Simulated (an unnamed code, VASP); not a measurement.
# Two plane-wave programs on CaLa3

```
Ca La
1.0
     5.22306    0.00000    0.00000
     0.00000    5.22306    0.00000
     0.00000    0.00000    5.22306
Ca La
1 3
Direct
  0.00000 0.00000 0.00000
  0.00000 0.50000 0.50000
  0.50000 0.00000 0.50000
  0.50000 0.50000 0.00000
```

Alike in both runs: task single point; functional PBE; k mesh 10 × 10 × 10; occupations gaussian, width 0.1 eV; no spin polarisation.

```csv
,VASP,unnamed code
version,VASP 6.6.1,unnamed code
potentials or method,"VASP PAW PBE potentials, release 64 (Ca_sv, La)","scalar-relativistic, plane waves, PAW"
plane-wave cutoff (eV),530,420
valence electrons in the cell,43,43
```

The unnamed code gave:

* gap on the k mesh at the Fermi level (eV): none
* pressure (GPa): 1.6

Question: Estimate VASP's values.

Answer: gap on the k mesh at the Fermi level (eV): none; pressure (GPa): 1.7.

A gap of «none» marks a metal or a gap that the smearing closes.

Spin-orbit coupling is off throughout.

How long it took:

|  | VASP | unnamed code |
| --- | --- | --- |
| wall time | not given | 12 s |
| run on | 4 cores (one MPI rank each) | 1 thread |
| processor | Intel Xeon 6975P-C (Granite Rapids) | Arm Neoverse V2 |
| launch command | `mpirun -np 4 vasp_std > vasp.out` | `dft run input.yaml --threads 1 --pin off --max-ram 2560MiB --backend cpu --events-out ev --progress --plain --runs-dir out` |

Each time is that of a single run on a host shared with other jobs, which can slow it. A time includes anything else that the run computed. The unnamed code was a development build. These times show the scale of the cost.
